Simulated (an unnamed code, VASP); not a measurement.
One calculation of Sr, two programs

```
CELL_PARAMETERS angstrom
4.17122 0.00000 0.00000
-2.08561 3.61238 0.00000
0.00000 0.00000 8.22272
ATOMIC_POSITIONS crystal
Sr 0.33333 0.66667 0.25000
Sr 0.66667 0.33333 0.75000
```

Alike in both runs: task single point; functional PBE; k mesh 15 × 15 × 8; occupations gaussian, width 0.15 eV; no spin polarisation.

|  | VASP | unnamed code |
| --- | --- | --- |
| version | VASP 6.6.1 | unnamed code |
| potentials or method | VASP PAW PBE potentials, release 64 (Sr_sv) | scalar-relativistic, plane waves, PAW |
| plane-wave cutoff (eV) | 520 | 420 |
| valence electrons in the cell | 20 | 20 |

```csv
,VASP,unnamed code,unnamed code less VASP
gap on the k mesh at the Fermi level (eV),none,none,-
pressure (GPa),-0.7,-0.7,0.00
"traceless stress, the component that is largest in VASP (GPa)",-2.30,-2.30,+0.005
```

A gap of «none» marks a metal or a gap that the smearing closes. The functional is the same, so the differences come from potentials, cutoffs and numerics.

How long it took:

- unnamed code: 11 s of wall time on 1 thread of an Arm Neoverse V1, started by `dft run input.yaml --threads 1 --pin off --max-ram 2048MiB --backend cpu --events-out ev --progress --plain --runs-dir out`.

Each run was timed once on a shared host, so it is rough. A run may also have computed things that aren't shown. The unnamed code was a development build.
